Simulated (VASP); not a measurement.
Wanted: the native input for a VASP 6.6.1 run.

- Task: single point
- Functional: PBE
- Potentials or basis: VASP PAW PBE potentials, release 64 (Si, Ru_pv)
- Cutoff: 500 eV
- k mesh: 4 × 4 × 4
- Occupations: gaussian, width 0.2 eV
- Spin: no spin polarisation
- Dipole correction: no
- Further INCAR settings: ALGO = Normal; EDIFF = 1e-06; NBANDS = 28

The structure of Si6Ru lies in POSCAR:

```
Si6Ru
1.0
    3.7341722224      2.1559253378      2.5076531981
   -3.7341722224      2.1559253378      2.5076531981
    0.0000000000     -4.3118506756      2.5076531981
Si Ru
6 1
Direct
    0.3360739681      0.6639260319      0.0000000000
    0.0000000000      0.3360739681      0.6639260319
    0.6639260319      0.0000000000      0.3360739681
    0.6639260319      0.3360739681      0.0000000000
    0.0000000000      0.6639260319      0.3360739681
    0.3360739681      0.0000000000      0.6639260319
    0.0000000000      0.0000000000      0.0000000000
```

The cell was generated, and may not be a known phase.

One way to write it, as run:

INCAR

```
PREC = Accurate
ENCUT = 500
EDIFF = 1E-6
ISMEAR = 0
SIGMA = 0.2
LREAL = False
LASPH = True
NELM = 120
ALGO = Normal
ISIF = 2
LWAVE = False
LCHARG = False
GGA = PE
NBANDS = 28
GGA_COMPAT = False
```

KPOINTS

```
Automatic mesh
0
Gamma
  4 4 4
```

Potentials or basis: VASP PAW PBE potentials, release 64 (Si, Ru_pv).

Run with:

```console
$ cat potpaw_PBE.64/Si/POTCAR potpaw_PBE.64/Ru_pv/POTCAR > POTCAR
$ mpirun -np 1 vasp_std > vasp.out
```

Results of the run:

| Item | Value |
| --- | --- |
| Pressure | 0.1 GPa |
| Largest force | 0.008 eV/Å |
| Band gap on the k mesh | zero (bands 19 and 20 overlap by 1.74 eV) |

Wall time 38 s on 1 thread of Intel(R) Xeon(R) Processor (Emerald Rapids), with other jobs on the host, peak memory 0.21 GiB.
